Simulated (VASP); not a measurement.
Set up this calculation in VASP 6.6.1, as the native input.

| Property | Result |
| --- | --- |
| Task | single point |
| Functional | PBEsol |
| Potentials or basis | VASP PAW PBE potentials, release 64 (Ir, Pd) |
| Cutoff | 500 eV |
| k mesh | 7 × 7 × 9 |
| Occupations | methfessel-paxton, width 0.1719 eV |
| Spin | no spin polarisation |
| Dipole correction | no |
| Further INCAR settings | ALGO = Normal; EDIFF = 1e-06; NBANDS = 37 |

The structure of Ir2Pd lies in POSCAR:

```
Ir2Pd
1.0
    5.0817740000      0.0000000000      0.0000000000
    0.0000000000      5.0817740000      0.0000000000
    0.0000000000      0.0000000000      3.5940140000
Ir Pd
4 2
Direct
    0.3130000000      0.3130000000      0.0000000000
    0.1870000000      0.8130000000      0.5000000000
    0.6870000000      0.6870000000      0.0000000000
    0.8130000000      0.1870000000      0.5000000000
    0.0000000000      0.0000000000      0.0000000000
    0.5000000000      0.5000000000      0.5000000000
```

These files were run (other wordings do the same):

INCAR

```
PREC = Accurate
ENCUT = 500
EDIFF = 1E-6
ISMEAR = 1
SIGMA = 0.1719
LREAL = False
LASPH = True
NELM = 120
ALGO = Normal
ISIF = 2
LWAVE = False
LCHARG = False
GGA = PS
NBANDS = 37
GGA_COMPAT = False
```

KPOINTS

```
regular mesh
0
Gamma
  7 7 9
```

Potentials or basis: VASP PAW PBE potentials, release 64 (Ir, Pd).

Command:

```console
$ cat potpaw_PBE.64/Ir/POTCAR potpaw_PBE.64/Pd/POTCAR > POTCAR
$ mpirun -np 1 vasp_std > vasp.out
```

It gave:

```yaml
Pressure: 72.7 GPa
Largest_force: 2.183 eV/Å
Band_gap_on_the_k_mesh: zero (bands 28 and 29 overlap by 0.52 eV)
```

Caveat: the stress differs along the axes, from 59 to 101 GPa; the PAW data sets were made with another functional, which shifts forces and pressure a little; spin-orbit coupling is left out, which moves the levels of the heavy elements.

Wall time 3.6 min on 1 thread of Intel(R) Xeon(R) Processor (Emerald Rapids), with other jobs on the host, peak memory 0.29 GiB.
